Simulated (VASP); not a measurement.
# HoGeF4 (F-43m) in VASP: further runs

Runs on HoGeF4. Level: PBE. Tasks: single point.

Program: VASP 6.6.1. These are calculated values, not measurements. Logs are shortened: lines on timing, memory, paths and dates and some standing lists are left out, and cuts for length are marked.

## (1) The cell of the first run

Symmetry: F-43m, No. 216, cubic system. The conventional cell has a = 6.739 Å, b = 6.739 Å, c = 6.739 Å, α = 90.00°, β = 90.00°, γ = 90.00°. Within 3.7 Å of Ho (site symmetry -43m) lie 12 F at 2.79 Å and 4 Ge at 2.92 Å. Within 3.7 Å of Ge (site symmetry -43m) lie 12 F at 2.79 Å and 4 Ho at 2.92 Å. Within 3.1 Å of F (site symmetry 3m) lie 6 F at 2.37 to 2.39 Å and 3 Ho at 2.79 Å and 3 Ge at 2.79 Å.

The cell was generated, and may not be a known phase.

## (2) Single point, PBE

Contents of INCAR:

```
PREC = Accurate ; ENCUT = 800
EDIFF = 1E-6 ; ISMEAR = 0
SIGMA = 0.1 ; LREAL = False
LASPH = True ; NELM = 300
ALGO = All ; ISIF = 2
LWAVE = False ; LCHARG = False
GGA = PE ; NBANDS = 40
GGA_COMPAT = False ; LMAXMIX = 6
ISEARCH = 1 ; KPAR = 4
```

Contents of KPOINTS:

```
Automatic mesh
0
Gamma
  10 10 10
```

Contents of POSCAR:

```
HoGeF4
1.0
    0.0000000000      3.3693485234      3.3693485234
    3.3693485234      0.0000000000      3.3693485234
    3.3693485234      3.3693485234      0.0000000000
Ho Ge F
1 1 4
Direct
    0.0000000000      0.0000000000      0.0000000000
    0.7500000000      0.7500000000      0.7500000000
    0.3744287185      0.3744287185      0.8767138445
    0.3744287185      0.8767138445      0.3744287185
    0.8767138445      0.3744287185      0.3744287185
    0.3744287185      0.3744287185      0.3744287185
```

Potentials or basis: VASP PAW PBE potentials, release 64 (Ho, Ge_d, F).

Launch:

```
> cat potpaw_PBE.64/Ho/POTCAR potpaw_PBE.64/Ge_d/POTCAR potpaw_PBE.64/F/POTCAR > POTCAR
> mpirun -np 4 vasp_std > vasp.out
```

OUTCAR:

```text
PREC = Accurate
   ENCUT = 800
   EDIFF = 1E-6
   ISMEAR = 0
   LREAL = False
   LASPH = True
   NELM = 300
   ISIF = 2
   GGA = PE

 ion  position               nearest neighbor table
   1  0.000  0.000  0.000-   3 2.79   6 2.79   5 2.79   4 2.79   5 2.79   4 2.79   3 2.79   5 2.79
                             6 2.79   3 2.79   4 2.79   6 2.79   2 2.92   2 2.92   2 2.92   2 2.92
   2  0.750  0.750  0.750-   1 2.92   1 2.92   1 2.92   1 2.92
   3  0.374  0.374  0.877-   1 2.79   1 2.79   1 2.79
   4  0.374  0.877  0.374-   1 2.79   1 2.79   1 2.79
   5  0.877  0.374  0.374-   1 2.79   1 2.79   1 2.79
   6  0.374  0.374  0.374-   1 2.79   1 2.79   1 2.79

  LATTYP: Found a face centered cubic cell.
 ALAT       =     6.7386970468

  Lattice vectors:

 A1 = (   0.0000000000,   3.3693485234,   3.3693485234)
 A2 = (   3.3693485234,   0.0000000000,   3.3693485234)
 A3 = (   3.3693485234,   3.3693485234,   0.0000000000)

Analysis of symmetry for initial positions (statically):
=====================================================================
 Subroutine PRICEL returns:
 Original cell was already a primitive cell.

 Routine SETGRP: Setting up the symmetry group for a
 face centered cubic supercell.

 Subroutine GETGRP returns: Found 24 space group operations
 (whereof 24 operations were pure point group operations)
 out of a pool of 48 trial point group operations.

The static configuration has the point symmetry T_d .

Analysis of symmetry for dynamics (positions and initial velocities):
=====================================================================
 Subroutine PRICEL returns:
 Original cell was already a primitive cell.

 Routine SETGRP: Setting up the symmetry group for a
 face centered cubic supercell.

 Subroutine GETGRP returns: Found 24 space group operations
 (whereof 24 operations were pure point group operations)
 out of a pool of 48 trial point group operations.

The dynamic configuration has the point symmetry T_d .

 Subroutine INISYM returns: Found 24 space group operations
 (whereof 24 operations are pure point group operations),
 and found     1 'primitive' translations

----------------------------------------------------------------------------------------

                                     Primitive cell

  volume of cell :      76.5011

  direct lattice vectors                    reciprocal lattice vectors
     0.000000000  3.369348523  3.369348523    -0.148396640  0.148396640  0.148396640
     3.369348523  0.000000000  3.369348523     0.148396640 -0.148396640  0.148396640
     3.369348523  3.369348523  0.000000000     0.148396640  0.148396640 -0.148396640

  length of vectors
     4.764978378  4.764978378  4.764978378     0.257030520  0.257030520  0.257030520

  position of ions in fractional coordinates (direct lattice)
     0.000000000  0.000000000  0.000000000
     0.750000000  0.750000000  0.750000000
     0.374428718  0.374428718  0.876713845
     0.374428718  0.876713845  0.374428718
     0.876713845  0.374428718  0.374428718
     0.374428718  0.374428718  0.374428718

  ion indices of the primitive-cell ions
   primitive index   ion index
                 1           1
                 2           2
                 3           3
                 4           4
                 5           5
                 6           6

----------------------------------------------------------------------------------------

 KPOINTS: Automatic mesh

Automatic generation of k-mesh.
 Grid dimensions read from file:
 generate k-points for:   10   10   10

 Generating k-lattice:

  Cartesian coordinates                     Fractional coordinates (reciprocal lattice)
    -0.014839664  0.014839664  0.014839664     0.100000000  0.000000000  0.000000000
     0.014839664 -0.014839664  0.014839664     0.000000000  0.100000000  0.000000000
     0.014839664  0.014839664 -0.014839664     0.000000000  0.000000000  0.100000000

  Length of vectors
     0.025703052  0.025703052  0.025703052

  Shift w.r.t. Gamma in fractional coordinates (k-lattice)
     0.000000000  0.000000000  0.000000000

 Subroutine IBZKPT returns following result:
 ===========================================

 Found     47 irreducible k-points:

 Following reciprocal coordinates:
            Coordinates               Weight
  0.000000  0.000000  0.000000      1.000000
  0.100000  0.000000  0.000000      8.000000
  0.200000  0.000000  0.000000      8.000000
  0.300000  0.000000  0.000000      8.000000
  0.400000  0.000000  0.000000      8.000000
  0.500000  0.000000  0.000000      4.000000
[... 16 lines left out ...]
  0.300000  0.300000  0.000000      6.000000
  0.400000  0.300000  0.000000     24.000000
 [... further k-points ...]
   k-points           NKPTS =     47   k-points in BZ     NKDIM =     47   number of bands    NBANDS=     40
   number of dos      NEDOS =    301   number of ions     NIONS =      6
   total plane-waves  NPLWV = 110592
[... 36 lines left out ...]
  volume/ion in A,a.u.               =      12.75        86.04
  Fermi-wavevector in a.u.,A,eV,Ry     =   1.534496  2.899777 32.037337  2.354678
  Thomas-Fermi vector in A             =   2.641416
   LORBIT       =      0    0 simple, 1 ext, 2 COOP (PROOUT), +10 PAW based schemes
   GGA     = PE    functional components
   LHFCALC =     F    Hartree Fock is set to
   AEXX    =    0.0000 exact exchange contribution
   IVDW    =     0    specifies the selected vdW correction
   LEPSILON=     F    determine dielectric tensor
   LRPA    =     F    only Hartree local field effects (RPA)
 non-spin polarized calculation
 Gauss-broadening in eV      SIGMA  =   0.10
  energy-cutoff  :      800.00
  volume of cell :       76.50
 maximum number of plane-waves:      3956
 NGX is ok and might be reduce to    48

 number of electron      62.9999993 magnetization

 Free energy of the ion-electron system (eV)
  ---------------------------------------------------
  ext. energy  EPLUGINS =         0.00000000
  ---------------------------------------------------
  free energy    TOTEN  =       -24.88579955 eV

  energy without entropy =      -24.63578437  energy(sigma->0) =      -24.76079196

 E-fermi :   2.5790     XC(G=0): -11.1179

 val. band max:        2.5772383267   @ k =  -0.4000   0.4000   0.1000
 cond. band min:       2.5788769163   @ k =  -0.4000   0.4000   0.0000
 fundamental gap:      0.0016385895
 Fermi energy:         2.5789823830

 k-point     1 :       0.0000    0.0000    0.0000
  band No.  band energies     occupation
      1     -43.9212      2.00000
      2     -23.2845      2.00000
      3     -23.2845      2.00000
      4     -23.2845      2.00000
      5     -23.2645      2.00000
      6     -23.2645      2.00000
[... 32 lines left out ...]
     39      10.3382      0.00000
     40      10.4186      0.00000

 k-point     2 :       0.1000    0.0000    0.0000
  band No.  band energies     occupation
      1     -43.9211      2.00000
      2     -23.2842      2.00000
      3     -23.2842      2.00000
      4     -23.2839      2.00000
      5     -23.2646      2.00000
      6     -23.2646      2.00000
[... 32 lines left out ...]
     39      10.2283      0.00000
     40      10.4530      0.00000

 k-point     3 :       0.2000    0.0000    0.0000
  band No.  band energies     occupation
      1     -43.9209      2.00000
      2     -23.2837      2.00000
      3     -23.2837      2.00000
      4     -23.2826      2.00000
      5     -23.2648      2.00000
      6     -23.2648      2.00000
[... 32 lines left out ...]
     39       9.9365      0.00000
     40      10.4405      0.00000

 k-point     4 :       0.3000    0.0000    0.0000
  band No.  band energies     occupation
      1     -43.9205      2.00000
      2     -23.2831      2.00000
      3     -23.2831      2.00000
      4     -23.2807      2.00000
      5     -23.2650      2.00000
      6     -23.2650      2.00000
[... 32 lines left out ...]
     39       9.4103      0.00000
     40      10.3729      0.00000
[... 772 lines left out ...]
     39       9.5883      0.00000
     40       9.8932      0.00000

 k-point    23 :       0.3000    0.3000    0.0000
  band No.  band energies     occupation
      1     -43.9203      2.00000
      2     -23.2819      2.00000
      3     -23.2819      2.00000
      4     -23.2808      2.00000
      5     -23.2665      2.00000
      6     -23.2642      2.00000
[... 32 lines left out ...]
     39       9.7541      0.00000
     40       9.8454      0.00000

 k-point    24 :       0.4000    0.3000    0.0000
  band No.  band energies     occupation
      1     -43.9201      2.00000
      2     -23.2817      2.00000
      3     -23.2814      2.00000
      4     -23.2795      2.00000
      5     -23.2669      2.00000
      6     -23.2642      2.00000
[... 32 lines left out ...]
     39       9.1694      0.00000
     40       9.6760      0.00000

 [... further k-points ...]
[... 5 lines left out ...]
  --------------------------------------------------------------------------------------
  -------------------------------------------------------------------------------------
  Total        0.0144401      0.0144401      0.0144401     -0.0000000     -0.0000000     -0.0000000
  in kB        0.3024226      0.3024226      0.3024226     -0.0000000     -0.0000000     -0.0000000
  external PRESSURE =       0.3024226 kB  Pullay stress =       0.0000000 kB

 VOLUME and BASIS-vectors are now :
 -----------------------------------------------------------------------------
  energy-cutoff  :      800.00
  volume of cell :       76.50
      direct lattice vectors                 reciprocal lattice vectors
     0.000000000  3.369348523  3.369348523    -0.148396640  0.148396640  0.148396640
     3.369348523  0.000000000  3.369348523     0.148396640 -0.148396640  0.148396640
     3.369348523  3.369348523  0.000000000     0.148396640  0.148396640 -0.148396640

 POSITION                                       TOTAL-FORCE (eV/Angst)
 -----------------------------------------------------------------------------------
      0.00000      0.00000      0.00000         0.000000      0.000000      0.000000
      5.05402      5.05402      5.05402         0.000000      0.000000      0.000000
      4.21554      4.21554      2.52316        -0.039442     -0.039442      0.039442
      4.21554      2.52316      4.21554        -0.039442      0.039442     -0.039442
      2.52316      4.21554      4.21554         0.039442     -0.039442     -0.039442
      2.52316      2.52316      2.52316         0.039442      0.039442      0.039442
 -----------------------------------------------------------------------------------
    total drift:                               -0.000000     -0.000000     -0.000000

  FREE ENERGIE OF THE ION-ELECTRON SYSTEM (eV)
  ---------------------------------------------------
  free  energy   TOTEN  =       -24.8857995512 eV

  energy  without entropy=      -24.6357872516  energy(sigma->0) =      -24.76079340
```

Wall time 4.6 min (4 MPI ranks of Intel Xeon 6975P-C (Granite Rapids), shared host); peak memory 0.75 GiB.

Results:

| Property | Result |
| --- | --- |
| Free energy | -24.8858 eV |
| Pressure | 0.0 GPa |
| Largest force | 0.068 eV/Å |
| Band gap on the k mesh | zero (an odd number of electrons rules out a gap without spin polarisation) |

Forces in eV/Å, atoms in the order of the input:
```
Ho   0.000  0.000  0.000
Ge   0.000  0.000  0.000
F   -0.039 -0.039  0.039
F   -0.039  0.039 -0.039
F    0.039 -0.039 -0.039
F    0.039  0.039  0.039
```

Caveat: spin-orbit coupling is left out, which moves the levels of the heavy elements; an odd number of electrons without spin polarisation forces a metal; a magnetic or distorted state may lie lower; the run has no spin polarisation; semilocal functionals describe open f shells poorly, which spoils levels, moments and volumes. With open d or f shells a metallic result of PBE can be an artefact of self-interaction; +U or a hybrid may open a gap.

## (3) Single point, PBE

This run uses another cell than the first one, of 16.43 Å³/atom.

Contents of INCAR:

```
SYSTEM = HoGeF4
ALGO     = All            ! electronic algorithm
EDIFF    = 1E-6           ! SCF threshold, eV
ENCUT    = 800            ! plane-wave cutoff, eV
GGA      = PE             ! functional
GGA_COMPAT= .False.      
ISEARCH  = 1            
ISIF     = 2              ! what is computed and relaxed
ISMEAR   = 0              ! smearing method
KPAR     = 4            
LASPH    = .True.         ! aspherical terms in the spheres
LCHARG   = .True.         ! write CHGCAR
LMAXMIX  = 6              ! l up to which the mixer works
LREAL    = .False.        ! projectors in reciprocal space
LVHAR    = .True.       
LWAVE    = .False.        ! write WAVECAR
NBANDS   = 40             ! bands
NELM     = 300            ! most SCF steps
PREC     = Accurate       ! precision mode
SIGMA    = 0.1            ! smearing width, eV
```

Contents of KPOINTS:

```
k-points
0
Gamma
  4 4 4
  0 0 0
```

Contents of POSCAR:

```
HoGeF4
1.0
    0.0000000000      3.6667369100      3.6667369100
    3.6667369100      0.0000000000      3.6667369100
    3.6667369100      3.6667369100      0.0000000000
Ho Ge F
1 1 4
Direct
    0.0000000000      0.0000000000      0.0000000000
    0.2500000000      0.2500000000      0.2500000000
    0.1250000000      0.6250000000      0.6250000000
    0.6250000000      0.6250000000      0.6250000000
    0.6250000000      0.1250000000      0.6250000000
    0.6250000000      0.6250000000      0.1250000000
```

Potentials or basis: VASP PAW PBE potentials, release 64 (Ho, Ge_d, F).

Launch:

```
> cat potpaw_PBE.64/Ho/POTCAR potpaw_PBE.64/Ge_d/POTCAR potpaw_PBE.64/F/POTCAR > POTCAR
> mpirun -np 4 vasp_std > vasp.out
```

Wall time 3.7 min (4 MPI ranks of Intel Xeon Platinum 8259CL at 2.50GHz (Skylake/Cascade Lake), shared host); peak memory 0.4 GiB.

The run converged. Its results:

* Free energy: -23.9152 eV
* Pressure: -11.4 GPa
* Band gap on the k mesh: zero (an odd number of electrons rules out a gap without spin polarisation)

Levels at points of the mesh, in eV from the Fermi level:
| k point | band 31 | band 32 | band 33 | band 34 | band 35 | band 36 |
| --- | --- | --- | --- | --- | --- | --- |
| (0.00, 0.00, 0.00) | -0.02 | -0.02 | -0.02 | 0.79 | 0.79 | 0.79 |
| (0.50, 0.00, 0.00) | -0.04 | -0.04 | -0.03 | 0.55 | 1.22 | 1.22 |
| (0.50, 0.50, 0.00) | -0.04 | -0.03 | -0.01 | 0.89 | 1.10 | 1.10 |

Caveat: the k points lie up to 0.37 Å⁻¹ apart, too coarse for converged energies and pressures of a metal; spin-orbit coupling is left out, which moves the levels of the heavy elements; an odd number of electrons without spin polarisation forces a metal; a magnetic or distorted state may lie lower; the run has no spin polarisation; semilocal functionals describe open f shells poorly, which spoils levels, moments and volumes.

## (4) Single point, PBE

Contents of INCAR:

```
SYSTEM = HoGeF4
  ALGO = All
  EDIFF = 1E-6
  ENCUT = 800
  GGA = PE
  GGA_COMPAT = .FALSE.
  ISEARCH = 1
  ISIF = 2
  ISMEAR = 0
  KPAR = 4
  LASPH = .TRUE.
  LCHARG = .TRUE.
  LMAXMIX = 6
  LREAL = .FALSE.
  LVHAR = .TRUE.
  LWAVE = .FALSE.
  NBANDS = 40
  NELM = 300
  PREC = Accurate
  SIGMA = 0.1
```

Contents of KPOINTS:

```
k-points
0
G
  4 4 4
  0 0 0
```

Contents of POSCAR:

```
HoGeF4
1.0
    0.0000000000      3.3705809046      3.3705809046
    3.3705809046      0.0000000000      3.3705809046
    3.3705809046      3.3705809046      0.0000000000
Ho Ge F
1 1 4
Direct
    0.0000000000      0.0000000000      0.0000000000
    0.2500000000      0.2500000000      0.2500000000
    0.1236307406      0.6254564198      0.6254564198
    0.6254564198      0.6254564198      0.6254564198
    0.6254564198      0.1236307406      0.6254564198
    0.6254564198      0.6254564198      0.1236307406
```

Launch:

```
> cat potpaw_PBE.64/Ho/POTCAR potpaw_PBE.64/Ge_d/POTCAR potpaw_PBE.64/F/POTCAR > POTCAR
> mpirun -np 4 vasp_std > vasp.out
```

Wall time 86 s (4 MPI ranks of Intel Xeon 6975P-C (Granite Rapids), shared host); peak memory 0.39 GiB.

Results (log left out):

- Free energy: -24.8845 eV
- Pressure: -0.1 GPa
- Largest force: 0.044 eV/Å
- Band gap on the k mesh: zero (an odd number of electrons rules out a gap without spin polarisation)

Forces on the atoms (eV/Å):
```
Ho   0.000  0.000  0.000
Ge   0.000  0.000  0.000
F   -0.025  0.025  0.025
F   -0.025 -0.025 -0.025
F    0.025 -0.025  0.025
F    0.025  0.025 -0.025
```

Levels at points of the mesh, in eV from the Fermi level:
| k point | band 29 | band 30 | band 31 | band 32 | band 33 | band 34 | band 35 | band 36 | band 37 | band 38 |
| --- | --- | --- | --- | --- | --- | --- | --- | --- | --- | --- |
| (0.00, 0.00, 0.00) | -0.03 | -0.03 | -0.01 | -0.01 | -0.01 | 1.04 | 1.04 | 1.04 | 6.28 | 6.28 |
| (0.50, 0.00, 0.00) | -0.10 | -0.05 | -0.04 | -0.04 | -0.03 | 0.93 | 1.62 | 1.62 | 5.62 | 5.67 |
| (0.50, 0.50, 0.00) | -0.10 | -0.04 | -0.04 | 0.00 | 0.01 | 1.24 | 1.40 | 1.40 | 5.41 | 5.76 |

Caveat: the k points lie up to 0.40 Å⁻¹ apart, too coarse for converged energies and pressures of a metal; spin-orbit coupling is left out, which moves the levels of the heavy elements; an odd number of electrons without spin polarisation forces a metal; a magnetic or distorted state may lie lower; the run has no spin polarisation; semilocal functionals describe open f shells poorly, which spoils levels, moments and volumes. With open d or f shells a metallic result of PBE can be an artefact of self-interaction; +U or a hybrid may open a gap.

## (5) Summary

```tsv
cell	k mesh	gap on the mesh (eV)	pressure (GPa)	largest force (eV/Å)
a = 4.765 Å, angles 60.0°, 6 atoms, atomic positions A	10 × 10 × 10	none	0.0	0.07
a = 5.186 Å, angles 60.0°, 6 atoms, atomic positions B	4 × 4 × 4	none	-11.4	-
a = 4.767 Å, angles 60.0°, 6 atoms, atomic positions C	4 × 4 × 4	none	-0.1	0.04
```

Alike in all rows: task single point; level PBE; potentials or basis VASP PAW PBE potentials, release 64 (Ho, Ge_d, F); no spin polarisation; cutoff (eV) 800; smearing gaussian 0.1 eV.

Caveats: some runs use coarse meshes; spin-orbit coupling is left out, which moves the levels of the heavy elements; an odd number of electrons without spin polarisation forces a metal; a magnetic or distorted state may lie lower; the run has no spin polarisation; semilocal functionals describe open f shells poorly, which spoils levels, moments and volumes.

Total energies depend on the potentials used, so only differences within one code and one set of settings carry meaning.

The gap in the log of VASP goes by the Fermi energy; the results here count the filled bands.